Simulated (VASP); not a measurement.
TiO: single point with PBEsol

The system is TiO.

```
Ti O
1.0
     2.85147   -0.01867    0.02528
    -1.44190    2.50072   -0.01402
     0.04936   -0.00310    5.63667
Ti O
2 2
Direct
  0.36304 0.67074 0.25687
  0.68647 0.33455 0.72170
  0.01988 0.06817 0.99151
  0.05800 0.02437 0.49667
```

```yaml
Program: VASP 6.6.1
Task: single point
Functional: PBEsol
Potentials_or_basis: VASP PAW PBE potentials, release 64 (Ti_sv, O)
Cutoff: 520 eV
k_mesh: 6 × 6 × 4
Occupations: gaussian, width 0.1 eV
Spin: no spin polarisation
```

The pressure is -9.4 GPa, the largest force is 2.771 eV/Å and the band gap on the k mesh is zero (bands 18 and 19 overlap by 0.07 eV).

Forces in eV/Å, atoms in the order of the input:
```
Ti   0.046  0.395 -1.918
Ti   0.152  0.528  2.716
O    0.424 -0.563 -0.130
O   -0.622 -0.360 -0.668
```

Stress tensor (GPa, compression positive):
```
 -6.19   1.43  -0.31
  1.43  -8.78   1.23
 -0.31   1.23 -13.14
```

Levels at points of the mesh, in eV from the Fermi level:
```tsv
k point	band 14	band 15	band 16	band 17	band 18	band 19	band 20	band 21	band 22	band 23
(0.00, 0.00, 0.00)	-5.29	-4.53	-4.47	-1.96	-0.43	-0.13	0.18	0.69	0.77	1.00
(0.50, 0.00, 0.00)	-7.07	-5.70	-5.09	-2.55	-0.08	0.54	1.41	1.91	2.29	2.63
(0.00, 0.50, 0.00)	-7.00	-5.68	-4.89	-2.73	-0.07	0.64	1.43	1.97	2.30	2.56
(0.50, 0.50, 0.00)	-6.96	-5.72	-5.00	-2.60	-0.06	0.60	1.46	1.97	2.25	2.57
(0.00, 0.00, 0.50)	-6.39	-4.58	-4.50	-0.96	-0.42	0.25	0.56	0.72	0.83	1.29
(0.50, 0.00, 0.50)	-7.02	-6.59	-5.13	-1.89	-0.78	1.42	1.83	1.95	2.04	2.24
(0.00, 0.50, 0.50)	-6.89	-6.59	-5.10	-1.85	-0.78	1.44	1.79	1.89	2.04	2.32
(0.50, 0.50, 0.50)	-6.99	-6.54	-5.15	-1.74	-0.92	1.45	1.78	1.92	2.17	2.20
```

It took 2.1 min on 1 thread of Intel Xeon 8259CL (shared host), peak memory 0.21 GiB.

Caveat: the k points lie up to 0.42 Å⁻¹ apart; the PAW data sets were made with another functional, which shifts forces and pressure a little; semilocal functionals often make such compounds metallic where correlation or magnetic order opens a gap, which also shifts bond lengths.
